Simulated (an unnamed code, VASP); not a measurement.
# SiC in VASP and in the unnamed code

File INCAR:

```
  ALGO = Normal
  EDIFF = 1E-6
  ENCUT = 600
  GGA = PS
  GGA_COMPAT = False
  ISIF = 2
  ISMEAR = 0
  LASPH = True
  LCHARG = False
  LREAL = False
  LWAVE = False
  NBANDS = 26
  NELM = 120
  PREC = Accurate
  SIGMA = 0.05
```

File KPOINTS:

```
k-points
0
Gamma
  12 12 4
```

File POSCAR:

```
SiC
1.0
    2.7702603584      0.0000000000      0.0000000000
   -1.3851301792      2.6656842728      0.0000000000
    0.0000000000      0.0000000000     10.0758090153
Si C
4 4
Direct
    0.6666666667      0.3333333333      0.9378278494
    0.3333333333      0.6666666667      0.4378278494
    0.0000000000      0.0000000000      0.6878973398
    0.0000000000      0.0000000000      0.1878973398
    0.6666666667      0.3333333333      0.7498191768
    0.3333333333      0.6666666667      0.2498191768
    0.0000000000      0.0000000000      0.5004546340
    0.0000000000      0.0000000000      0.0004546340
```

Input for the unnamed code:

```yaml
crystal:
  lattice:
    - [2.7702603584, 0.0, 0.0]
    - [-1.3851301792, 2.6656842728, 0.0]
    - [0.0, 0.0, 10.0758090153]
  atoms:
    - { symbol: Si, position: [0.6666666667, 0.3333333333, 0.9378278494] }
    - { symbol: Si, position: [0.3333333333, 0.6666666667, 0.4378278494] }
    - { symbol: Si, position: [0.0, 0.0, 0.6878973398] }
    - { symbol: Si, position: [0.0, 0.0, 0.1878973398] }
    - { symbol: C, position: [0.6666666667, 0.3333333333, 0.7498191768] }
    - { symbol: C, position: [0.3333333333, 0.6666666667, 0.2498191768] }
    - { symbol: C, position: [0.0, 0.0, 0.500454634] }
    - { symbol: C, position: [0.0, 0.0, 0.000454634] }
basis:
  ecutwfc: 520.0
kpoints:
  mp_grid: { grid: [12, 12, 4] }
hamiltonian:
  xc: pbesol
  pseudopotentials: { kind: paw, paw: { folder: soft_1 } }
scf:
  occupations: { method: gaussian, width: 0.05 }
output:
  forces: true
  stress: true
  eigenvalues: true
```

Change from the starting cell: normal strain along x -0.1000, normal strain along z +0.0000.

Alike in both runs: task single point; functional PBEsol; k mesh 12 × 12 × 4; occupations gaussian, width 0.05 eV; no spin polarisation.

|  | VASP | unnamed code |
| --- | --- | --- |
| version | VASP 6.6.1 | unnamed code |
| potentials or method | VASP PAW PBE potentials, release 64 (Si, C) | scalar-relativistic, plane waves, PAW |
| plane-wave cutoff (eV) | 600 | 520 |
| valence electrons in the cell | 32 | 32 |

```tsv
	VASP	unnamed code	unnamed code less VASP
gap on the k mesh at the Fermi level (eV)	1.18	1.20	+0.016
least direct gap on the mesh (eV)	2.08	2.10	+0.021
pressure (GPa)	32.0	31.7	-0.24
traceless stress, the component that is largest in VASP (GPa)	46.03	45.76	-0.270
rms of the force components (eV/Å)	0.966	0.958	-0.0081
```

VASP's potentials were made for PBE, not for PBEsol, and the unnamed code warns of the same on its side. Atom by atom the forces differ by 0.008 eV/Å (rms over components). Both programs put the cell under a high pressure, so it lies far from rest at this level.

Time and hardware:

|  | VASP | unnamed code |
| --- | --- | --- |
| wall time | not given | 27 s |
| run on | 1 core | 2 threads |
| processor | virtual AMD Turin | Arm Neoverse N1 |
| launch command | `mpirun -np 1 vasp_std > vasp.out` | `dft run input.yaml --threads 2 --pin off --max-ram 4096MiB --backend cpu --events-out ev --progress --plain --runs-dir out` |

Each run was timed once on a shared host, so it is rough. A run may also have computed things that aren't shown. The unnamed code was a development build. These times show the scale of the cost.
